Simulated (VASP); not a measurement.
# Ge (P6_3/mmc) in VASP: notebook, part 2 of 2

VASP 6.6.1. Earlier steps stand in the parts before.

### 3 Single point, PBEsol (strain +0.000 along x and y, +0.040 along z)

Input file INCAR:

```
SYSTEM = Ge
PREC = Accurate
ENCUT = 520
EDIFF = 1E-7
ISMEAR = 0
SIGMA = 0.15
LREAL = .False.
LASPH = .True.
NELM = 60
ALGO = Normal
ISIF = 2
LWAVE = .False.
LCHARG = .False.
GGA = PS
NBANDS = 36
```

Input file KPOINTS:

```
Automatic mesh
0
Gamma
  12 12 8
  0 0 0
```

Input file POSCAR:

```
Ge
1.0
    3.7970528728      0.0000000000      0.0000000000
   -1.8985264364      3.2883442473      0.0000000000
    0.0000000000      0.0000000000      6.4993162329
Ge
4
Direct
    0.0000000000      0.0000000000      0.0711500000
    0.0000000000      0.0000000000      0.5711500000
    0.3333333333      0.6666666667      0.8211500000
    0.6666666667      0.3333333333      0.3211500000
```

Potentials or basis: VASP PAW PBE potentials, release 64 (Ge_d).

Started as:

```console
cat potpaw_PBE.64/Ge_d/POTCAR > POTCAR
mpirun -np 1 vasp_std > vasp.out
```

OUTCAR:

```text
SYSTEM = Ge
   PREC = Accurate
   ENCUT = 520
   EDIFF = 1E-7
   ISMEAR = 0
   LREAL = .False.
   LASPH = .True.
   NELM = 60
   ISIF = 2
   GGA = PS

 ion  position               nearest neighbor table
   1  0.000  0.000  0.071-   3 2.73   4 2.73   3 2.73   4 2.73   4 2.73   3 2.73
   2  0.000  0.000  0.571-   3 2.73   4 2.73   3 2.73   4 2.73   4 2.73   3 2.73
   3  0.333  0.667  0.821-   1 2.73   2 2.73   1 2.73   2 2.73   1 2.73   2 2.73
   4  0.667  0.333  0.321-   1 2.73   2 2.73   1 2.73   2 2.73   1 2.73   2 2.73

  LATTYP: Found a hexagonal cell.
[... 1138 lines left out ...]
  --------------------------------------------------------------------------------------
  -------------------------------------------------------------------------------------
  Total       -1.3582773     -1.3582773     -1.9834280     -0.0000000     -0.0000000      0.0000000
  in kB      -26.8168290    -26.8168290    -39.1593470     -0.0000000     -0.0000000      0.0000000
  external PRESSURE =     -30.9310017 kB  Pullay stress =       0.0000000 kB

 VOLUME and BASIS-vectors are now :
 -----------------------------------------------------------------------------
  energy-cutoff  :      520.00
  volume of cell :       81.15
      direct lattice vectors                 reciprocal lattice vectors
     3.797052873  0.000000000  0.000000000     0.263362148  0.152052207  0.000000000
    -1.898526436  3.288344247  0.000000000     0.000000000  0.304104414  0.000000000
     0.000000000  0.000000000  6.499316233     0.000000000  0.000000000  0.153862339

 POSITION                                       TOTAL-FORCE (eV/Angst)
 -----------------------------------------------------------------------------------
      0.00000      0.00000      0.46243         0.000000     -0.000000     -0.000000
      0.00000      0.00000      3.71208         0.000000      0.000000      0.000000
     -0.00000      2.19223      5.33691        -0.000000      0.000000      0.000000
      1.89853      1.09611      2.08726         0.000000      0.000000      0.000000
 -----------------------------------------------------------------------------------
    total drift:                               -0.000000     -0.000001      0.001021

  FREE ENERGIE OF THE ION-ELECTRON SYSTEM (eV)
  ---------------------------------------------------
  free  energy   TOTEN  =       -18.8249740315 eV

  energy  without entropy=      -18.8034038617  energy(sigma->0) =      -18.81418895
```

stdout:

```text
POSCAR found type information on POSCAR Ge
 POSCAR found :  1 types and       4 ions
 scaLAPACK will be used
 -----------------------------------------------------------------------------
|                                                                             |
|                                                                             |
|     You enforced a specific xc type in the INCAR file but a different       |
|     I HOPE YOU KNOW WHAT YOU ARE DOING!                                     |
|                                                                             |
 -----------------------------------------------------------------------------

 LDA part: xc-table for (Slater+PW92), standard interpolation
 POSCAR, INCAR and KPOINTS ok, starting setup
 FFT: planning ... GRIDC
 FFT: planning ... GRID_SOFT
 FFT: planning ... GRID
 WAVECAR not read
 entering main loop
```

It took 2.3 min on 1 thread of Intel Xeon 6975P-C (Granite Rapids), shared host; peak memory 0.32 GiB.

Results:

* Free energy: -18.8250 eV
* Pressure: -3.1 GPa
* Band gap on the k mesh: zero (bands 28 and 29 overlap by 4.37 eV)

Caveat: the cell differs from its parent crystal (strain +0.000 along x and y, +0.040 along z); the cell stands under tension; the PAW data sets were made with another functional, which shifts forces and pressure a little.

### 4 Single point, PBEsol (strain +0.040 along x and y, -0.040 along z)

Input file INCAR:

```
ALGO = Normal
EDIFF = 1E-6
ENCUT = 520
GGA = PS
ISIF = 2
ISMEAR = 0
LASPH = T
LCHARG = T
LELF = T
LREAL = F
LVHAR = T
LWAVE = F
NBANDS = 36
NELM = 80
PREC = Accurate
SIGMA = 0.15
```

Input file KPOINTS:

```
k-points
0
Gamma
  12 12 8
```

Input file POSCAR:

```
Ge
1.0
    3.9489349877      0.0000000000      0.0000000000
   -1.9744674938      3.4198780172      0.0000000000
    0.0000000000      0.0000000000      5.9993688303
Ge
4
Direct
    0.0000000000      0.0000000000      0.0711500000
    0.0000000000      0.0000000000      0.5711500000
    0.3333333333      0.6666666667      0.8211500000
    0.6666666667      0.3333333333      0.3211500000
```

Started as:

```console
cat potpaw_PBE.64/Ge_d/POTCAR > POTCAR
mpirun -np 1 vasp_std > vasp.out
```

It took 2.3 min on 1 thread of Intel Xeon 6975P-C (Granite Rapids), shared host; peak memory 0.31 GiB.

The run converged. Its results:

```yaml
Free_energy: -18.8204 eV
Pressure: -1.4 GPa
Band_gap_on_the_k_mesh: zero (bands 28 and 29 overlap by 4.12 eV)
```

Stress tensor (GPa, compression positive):
```
-2.36  0.00  0.00
 0.00 -2.36  0.00
 0.00  0.00  0.50
```

Levels at points of the mesh, in eV from the Fermi level:
```csv
k point,band 25,band 26,band 27,band 28,band 29,band 30,band 31,band 32
"(0.00, 0.00, 0.00)",-1.00,-1.00,0.70,0.70,1.18,1.57,2.51,2.51
"(0.50, 0.00, 0.00)",-5.14,-3.94,-3.08,0.56,1.04,1.20,1.51,2.12
"(0.00, 0.00, 0.50)",-0.23,-0.23,-0.23,-0.23,0.36,0.36,3.03,3.03
"(0.50, 0.00, 0.50)",-2.00,-2.00,-1.77,-1.77,-0.76,-0.76,3.06,3.06
```

Caveat: the cell differs from its parent crystal (strain +0.040 along x and y, -0.040 along z); the PAW data sets were made with another functional, which shifts forces and pressure a little.

### 5 Summary

| cell | gap on the mesh (eV) | pressure (GPa) |
| --- | --- | --- |
| a = 3.949, b = 3.949, c = 5.749 Å, angles 90.0, 90.0, 120.0°, 4 atoms | none | 2.4 |
| a = 3.797, b = 3.797, c = 6.499 Å, angles 90.0, 90.0, 120.0°, 4 atoms | none | -3.1 |
| a = 3.949, b = 3.949, c = 5.999 Å, angles 90.0, 90.0, 120.0°, 4 atoms | none | -1.4 |

Alike in all rows: task single point; level PBEsol; potentials or basis VASP PAW PBE potentials, release 64 (Ge_d); no spin polarisation; k mesh 12 × 12 × 8; cutoff (eV) 520; smearing gaussian 0.15 eV.

Caveats: the PAW data sets were made with another functional, which shifts forces and pressure a little; the stress differs along the axes, from 0 to 6 GPa (at least some runs); the cell stands under tension (at least some runs).

Total energies depend on the potentials used, so only differences within one code and one set of settings carry meaning.
